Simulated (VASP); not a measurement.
A run of VASP 6.6.1:

INCAR

```
PREC = Accurate ; ENCUT = 520
EDIFF = 1E-6 ; ISMEAR = 0
SIGMA = 0.05 ; LREAL = F
LASPH = T ; NELM = 100
ALGO = Normal ; ISIF = 2
LWAVE = F ; LCHARG = F
GGA = CA ; NBANDS = 45
```

The input KPOINTS:

```
regular mesh
0
Gamma
  6 6 6
```

POSCAR

```
LiNbO3
1.0
    2.5959401146      1.4854305313      4.6326568558
   -2.5497421881      1.4854305313      4.6069284442
    0.0230989632     -2.9708610626      4.6197926500
Li Nb O
2 2 6
Direct
    0.3567148649      0.3567148649      0.3567148649
    0.6432851351      0.6432851351      0.6432851351
    0.1441165908      0.1441165908      0.1441165908
    0.8558834092      0.8558834092      0.8558834092
    0.5602157378      0.9564037177      0.2200141155
    0.2200141155      0.5602157378      0.9564037177
    0.9564037177      0.2200141155      0.5602157378
    0.4397842622      0.0435962823      0.7799858845
    0.7799858845      0.4397842622      0.0435962823
    0.0435962823      0.7799858845      0.4397842622
```

Potentials or basis: VASP PAW LDA potentials, release 64 (Li_sv, Nb_sv, O).

Launch:

```bash
$ cat potpaw_LDA.64/Li_sv/POTCAR potpaw_LDA.64/Nb_sv/POTCAR potpaw_LDA.64/O/POTCAR > POTCAR
$ mpirun -np 1 vasp_std > vasp.out
```

Hardware: 1 thread of Intel Xeon 8259CL, on a shared host.

**Question.** Estimate the wall time of this run.

**Answer.** Run time: 15 min on 1 thread of Intel Xeon 8259CL (shared host), peak memory 0.51 GiB. Counts: scf iterations 14, k points 112.
